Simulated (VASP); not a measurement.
# CoO (Fm-3m) in VASP: a series of runs, part 2 of 2

VASP 6.6.1. The steps go on from the part before.

**4. Single point, revPBE+D3(BJ), collinear spin, ferromagnetic start**

This run uses another cell than the first one, of 9.64 Å³/atom.

Contents of INCAR:

```
SYSTEM = CoO
ALGO = Normal
EDIFF = 1E-6
ENCUT = 600
GGA = RE
GGA_COMPAT = .FALSE.
ISIF = 2
ISMEAR = 1
ISPIN = 2
IVDW = 12
LASPH = .TRUE.
LCHARG = .TRUE.
LELF = .TRUE.
LMAXMIX = 4
LORBIT = 11
LREAL = .FALSE.
LVHAR = .TRUE.
LWAVE = .FALSE.
MAGMOM = 3.2 0
NBANDS = 18
NELM = 200
PREC = Accurate
SIGMA = 0.1
```

Contents of KPOINTS:

```
k-points
0
G
  9 9 9
  0 0 0
```

Contents of POSCAR:

```
CoO
1.0
    0.0000000000      2.1281228438      2.1281228438
    2.1281228438      0.0000000000      2.1281228438
    2.1281228438      2.1281228438      0.0000000000
Co O
1 1
Direct
    0.0000000000      0.0000000000      0.0000000000
    0.5000000000      0.5000000000      0.5000000000
```

Potentials or basis: VASP PAW PBE potentials, release 64 (Co, O).

Started as:

```bash
> cat potpaw_PBE.64/Co/POTCAR potpaw_PBE.64/O/POTCAR > POTCAR
> mpirun -np 1 vasp_std > vasp.out
```

OUTCAR:

```text
SYSTEM = CoO
   EDIFF = 1E-6
   ENCUT = 600
   GGA = RE
   ISIF = 2
   ISMEAR = 1
   ISPIN = 2
   IVDW = 12
   LASPH = .TRUE.
   LORBIT = 11
   LREAL = .FALSE.
   NELM = 200
   PREC = Accurate
 IVDW          = 12

 ion  position               nearest neighbor table
   1  0.000  0.000  0.000-   2 2.13   2 2.13   2 2.13   2 2.13   2 2.13   2 2.13
   2  0.500  0.500  0.500-   1 2.13   1 2.13   1 2.13   1 2.13   1 2.13   1 2.13

  LATTYP: Found a face centered cubic cell.
 ALAT       =     4.2562456876

  Lattice vectors:

 A1 = (   0.0000000000,   2.1281228438,   2.1281228438)
 A2 = (   2.1281228438,   0.0000000000,   2.1281228438)
 A3 = (   2.1281228438,   2.1281228438,   0.0000000000)

Analysis of symmetry for initial positions (statically):
=====================================================================
 Subroutine PRICEL returns:
 Original cell was already a primitive cell.

 Routine SETGRP: Setting up the symmetry group for a
 face centered cubic supercell.

 Subroutine GETGRP returns: Found 48 space group operations
 (whereof 48 operations were pure point group operations)
 out of a pool of 48 trial point group operations.

The static configuration has the point symmetry O_h .

Analysis of symmetry for dynamics (positions and initial velocities):
=====================================================================
 Subroutine PRICEL returns:
 Original cell was already a primitive cell.

 Routine SETGRP: Setting up the symmetry group for a
 face centered cubic supercell.

 Subroutine GETGRP returns: Found 48 space group operations
 (whereof 48 operations were pure point group operations)
 out of a pool of 48 trial point group operations.

The dynamic configuration has the point symmetry O_h .

Analysis of structural, dynamic, and magnetic symmetry:
=====================================================================
 Subroutine PRICEL returns:
 Original cell was already a primitive cell.

 Routine SETGRP: Setting up the symmetry group for a
 face centered cubic supercell.
[... 147 lines left out ...]
  ext. energy  EPLUGINS =         0.00000000
  ---------------------------------------------------
  free energy    TOTEN  =       -12.31916941 eV

  energy without entropy =      -12.32061193  energy(sigma->0) =      -12.31965025

 E-fermi :   8.0528     XC(G=0): -12.2935

 val. band max:        8.0355067721   @ k =  -0.3333   0.1111   0.0000
 cond. band min:       8.0550600294   @ k =   0.4444   0.2222   0.0000
 fundamental gap:      0.0195532573
 Fermi energy:         8.0527543381

 spin component 1

 k-point     1 :       0.0000    0.0000    0.0000
  band No.  band energies     occupation
      1     -12.2069      1.00000
      2       4.7382      1.00000
      3       4.7383      1.00000
      4       4.9402      1.00000
      5       4.9403      1.00000
      6       4.9403      1.00000
[... 493 lines left out ...]
     17      39.5234      0.00000
     18      39.5234      0.00000

 [... further k-points ...]

 spin component 2

 k-point     1 :       0.0000    0.0000    0.0000
  band No.  band energies     occupation
      1     -11.6985      1.00000
      2       5.5154      1.00000
      3       5.5154      1.00000
      4       5.5154      1.00000
      5       6.9500      1.00000
      6       6.9500      1.00000
[... 493 lines left out ...]
     17      39.6251      0.00000
     18      39.6251      0.00000

 [... further k-points ...]

------------------------ aborting loop because EDIFF is reached ----------------------------------------

 Edisp (eV)   -1.01324

 E8    (eV) :    -0.6671

  FORCE on cell =-STRESS in cart. coord.  units (eV):
  Direction    XX          YY          ZZ          XY          YZ          ZX
  --------------------------------------------------------------------------------------
  -------------------------------------------------------------------------------------
  Total      -0.10605    -0.10605    -0.10605    -0.00000    -0.00000     0.00000
  in kB      -8.81471    -8.81471    -8.81471    -0.00000    -0.00000     0.00000
  external pressure =       -8.81 kB  Pullay stress =        0.00 kB

 VOLUME and BASIS-vectors are now :
 -----------------------------------------------------------------------------
  energy-cutoff  :      600.00
  volume of cell :       19.28
      direct lattice vectors                 reciprocal lattice vectors
     0.000000000  2.128122844  2.128122844    -0.234948843  0.234948843  0.234948843
     2.128122844  0.000000000  2.128122844     0.234948843 -0.234948843  0.234948843
     2.128122844  2.128122844  0.000000000     0.234948843  0.234948843 -0.234948843

 POSITION                                       TOTAL-FORCE (eV/Angst)
 -----------------------------------------------------------------------------------
      0.00000      0.00000      0.00000         0.000000      0.000000      0.000000
      2.12812      2.12812      2.12812         0.000000     -0.000000      0.000000
 -----------------------------------------------------------------------------------
    total drift:                                0.000000     -0.000000     -0.000000

  FREE ENERGIE OF THE ION-ELECTRON SYSTEM (eV)
  ---------------------------------------------------
  free  energy   TOTEN  =       -13.3324128910 eV

  energy  without entropy=      -13.3338554017  energy(sigma->0) =      -13.33289373

 total charge

# of ion       s       p       d       tot
------------------------------------------
    1        0.294   0.357   7.139   7.790
    2        1.556   3.435   0.000   4.991
--------------------------------------------------
tot          1.850   3.792   7.139  12.781

 magnetization (x)

# of ion       s       p       d       tot
------------------------------------------
    1        0.021   0.017   2.544   2.581
    2        0.028   0.275   0.000   0.304
--------------------------------------------------
tot          0.049   0.292   2.544   2.885
```

OSZICAR:

```text
N       E                     dE             d eps       ncg     rms          rms(c)
DAV:   1     0.880643303083E+02    0.88064E+02   -0.72825E+03  2584   0.108E+03
DAV:   2    -0.940128582063E+01   -0.97466E+02   -0.83590E+02  2676   0.241E+02
DAV:   3    -0.149796522675E+02   -0.55784E+01   -0.54643E+01  2972   0.603E+01
DAV:   4    -0.150389672233E+02   -0.59315E-01   -0.59259E-01  3044   0.591E+00
DAV:   5    -0.150403160471E+02   -0.13488E-02   -0.13486E-02  3094   0.881E-01    0.150E+01
DAV:   6    -0.139338443151E+02    0.11065E+01   -0.18706E+01  3230   0.620E+01    0.207E+01
DAV:   7    -0.124097906939E+02    0.15241E+01   -0.90293E+00  3184   0.507E+01    0.805E+00
DAV:   8    -0.123608621578E+02    0.48929E-01   -0.35208E-01  3434   0.785E+00    0.522E+00
DAV:   9    -0.123045114351E+02    0.56351E-01   -0.34567E-01  3548   0.104E+01    0.311E+00
DAV:  10    -0.123286690831E+02   -0.24158E-01   -0.38080E-02  3024   0.207E+00    0.190E+00
DAV:  11    -0.123190736692E+02    0.95954E-02   -0.89113E-02  3522   0.523E+00    0.540E-01
DAV:  12    -0.123192217735E+02   -0.14810E-03   -0.59934E-03  3256   0.982E-01    0.129E-01
DAV:  13    -0.123191534959E+02    0.68278E-04   -0.57614E-04  2862   0.183E-01    0.640E-02
DAV:  14    -0.123191693063E+02   -0.15810E-04   -0.48772E-05  3108   0.865E-02    0.217E-02
DAV:  15    -0.123191694144E+02   -0.10804E-06   -0.86684E-06  3500   0.470E-02
   1 F= -.13332413E+02 E0= -.13332894E+02  d E =0.144251E-02  mag=     2.9329
```

Wall time 45 s (1 thread of Intel Xeon 8481C, shared host); peak memory 0.17 GiB.

What came out:

* Free energy: -13.3324 eV
* Pressure: -0.9 GPa
* Net moment: 2.93 μB per cell
* Site moments: Co +2.58; O +0.30 μB
* Valence electrons inside the program's atomic spheres: Co 7.79; O 4.99
* Dispersion energy per atom: -0.507 eV

Caveat: the PAW data sets were made with another functional, which shifts forces and pressure a little; a cell with one magnetic atom can't hold antiferromagnetic order, which such compounds often take; semilocal functionals often make such compounds metallic where correlation or magnetic order opens a gap, which also shifts bond lengths. With open d or f shells a metallic result of revPBE can be an artefact of self-interaction; +U or a hybrid may open a gap.

**5. The runs side by side**

| task | level | potentials or basis | cell | gap on the mesh (eV) | pressure (GPa) | moment (μB) |
| --- | --- | --- | --- | --- | --- | --- |
| relaxation of cell and atoms | LDA | VASP PAW LDA potentials, release 64 (Co, O) | relaxed from a = 3.014 Å, angles 60.0°, 2 atoms | none | 0.0 | 1.91 |
| single point | PBE+D4 | VASP PAW PBE potentials, release 64 (Co, O) | a = 2.979 Å, angles 60.0°, 2 atoms | none | -0.8 | 2.76 |
| single point | revPBE+D3(BJ) | VASP PAW PBE potentials, release 64 (Co, O) | a = 3.010 Å, angles 60.0°, 2 atoms | none | -0.9 | 2.93 |

Alike in all rows: spin collinear, ferromagnetic start; k mesh 9 × 9 × 9; cutoff (eV) 600; smearing methfessel-paxton 0.1 eV.

Caveats: a cell with one magnetic atom can't hold antiferromagnetic order, which such compounds often take; semilocal functionals often make such compounds metallic where correlation or magnetic order opens a gap, which also shifts bond lengths; the PAW data sets were made with another functional, which shifts forces and pressure a little (at least some runs).

Total energies depend on the potentials used, so only differences within one code and one set of settings carry meaning.
